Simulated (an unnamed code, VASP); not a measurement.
# WS2 in VASP and in the unnamed code

The input INCAR:

```
SYSTEM = WS2
PREC     = Accurate       ! precision mode
ENCUT    = 520            ! plane-wave cutoff, eV
EDIFF    = 1E-6           ! SCF threshold, eV
ISMEAR   = 1              ! smearing method
SIGMA    = 0.14           ! smearing width, eV
LREAL    = .FALSE.        ! projectors in reciprocal space
LASPH    = .TRUE.         ! aspherical terms in the spheres
NELM     = 60             ! most SCF steps
ALGO     = Normal         ! electronic algorithm
ISIF     = 2              ! what is computed and relaxed
LWAVE    = .FALSE.        ! write WAVECAR
LCHARG   = .FALSE.        ! write CHGCAR
GGA      = PS             ! functional
NBANDS   = 49             ! bands
```

The input KPOINTS:

```
regular mesh
0
G
  12 12 1
  0 0 0
```

POSCAR

```
WS2
1.0
    3.1829541699      0.0000000000      0.0000000000
   -1.5914770850      2.7565191702      0.0000000000
    0.0000000000      0.0000000000     28.5322178600
W S
3 6
Direct
    0.6666666667      0.3333333333      0.6592864300
    0.3333333333      0.6666666667      0.8855337800
    0.3333333333      0.6666666667      0.4343616800
    0.6666666667      0.3333333333      0.9401857300
    0.6666666667      0.3333333333      0.4890304200
    0.3333333333      0.6666666667      0.7139522100
    0.6666666667      0.3333333333      0.8308482800
    0.6666666667      0.3333333333      0.3797102500
    0.3333333333      0.6666666667      0.6046252100
```

Input for the unnamed code:

```yaml
crystal:
  lattice:
    - [3.1829541699, 0.0, 0.0]
    - [-1.591477085, 2.7565191702, 0.0]
    - [0.0, 0.0, 28.53221786]
  atoms:
    - { symbol: W, position: [0.6666666667, 0.3333333333, 0.65928643] }
    - { symbol: W, position: [0.3333333333, 0.6666666667, 0.88553378] }
    - { symbol: W, position: [0.3333333333, 0.6666666667, 0.43436168] }
    - { symbol: S, position: [0.6666666667, 0.3333333333, 0.94018573] }
    - { symbol: S, position: [0.6666666667, 0.3333333333, 0.48903042] }
    - { symbol: S, position: [0.3333333333, 0.6666666667, 0.71395221] }
    - { symbol: S, position: [0.6666666667, 0.3333333333, 0.83084828] }
    - { symbol: S, position: [0.6666666667, 0.3333333333, 0.37971025] }
    - { symbol: S, position: [0.3333333333, 0.6666666667, 0.60462521] }
basis:
  ecutwfc: 420
kpoints:
  mp_grid: { grid: [12, 12, 1] }
hamiltonian:
  xc: pbesol
scf:
  occupations: { method: methfessel_paxton, width: 0.14 }
output:
  forces: true
  stress: true
  eigenvalues: true
```

Alike in both runs: task single point; functional PBEsol; k mesh 12 × 12 × 1; occupations methfessel-paxton of order 1, width 0.14 eV; no spin polarisation.

```csv
,VASP,unnamed code
version,VASP 6.6.1,unnamed code
potentials or method,"VASP PAW PBE potentials, release 64 (W_sv, S)","scalar-relativistic, plane waves, PAW"
plane-wave cutoff (eV),520,420
valence electrons in the cell,78,78
```

```tsv
	VASP	unnamed code	unnamed code less VASP
gap on the k mesh at the Fermi level (eV)	1.34	1.32	-0.017
least direct gap on the mesh (eV)	1.75	1.74	-0.004
rms of the force components (eV/Å)	0.042	0.051	+0.0097
```

VASP's potentials were made for PBE, not for PBEsol. Atom by atom the forces differ by 0.010 eV/Å (rms over components).

Neither program's run includes spin-orbit coupling.

Run times:

- unnamed code: 10 s of wall time on 2 threads of an Intel Xeon at 2.7 GHz, started by `dft run input.yaml --threads 2 --pin off --max-ram 5120MiB --backend cpu --events-out ev --progress --plain --runs-dir out`.

Each run was timed once on a host shared with other jobs, which can slow it. A run may also have computed things that aren't shown. The unnamed code was a development build. These times show the scale of the cost.
